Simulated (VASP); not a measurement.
P, 2 atoms in the cell. Symmetry: R-3m, No. 166, trigonal system. The conventional cell has a = 3.479 Å, b = 3.479 Å, c = 10.145 Å, α = 90.00°, β = 90.00°, γ = 120.00°. Within 3.1 Å of P (site symmetry 3m) lie 6 P at 2.32 to 3.00 Å. 

- Program: VASP 6.6.1
- Task: single point
- Functional: PBE
- Potentials or basis: VASP PAW PBE potentials, release 64 (P)
- Cutoff: 520 eV
- k mesh: 18 × 18 × 18
- Occupations: gaussian, width 0.1 eV
- Spin: no spin polarisation
- Dipole correction: no
- Further INCAR settings: ALGO = Normal; EDIFF = 1e-06; NBANDS = 12

Potentials or basis: VASP PAW PBE potentials, release 64 (P).

Launch:

```console
$ cat potpaw_PBE.64/P/POTCAR > POTCAR
$ mpirun -np 1 vasp_std > vasp.out
```

Hardware: 1 thread of Intel(R) Xeon(R) 6975P-C (Granite Rapids), with other jobs on the host.

Q: Estimate the wall time of this run.

A: It took 4.6 min on 1 thread of Intel(R) Xeon(R) 6975P-C (Granite Rapids), with other jobs on the host, peak memory 0.31 GiB. Counts: scf iterations 11, k points 580.
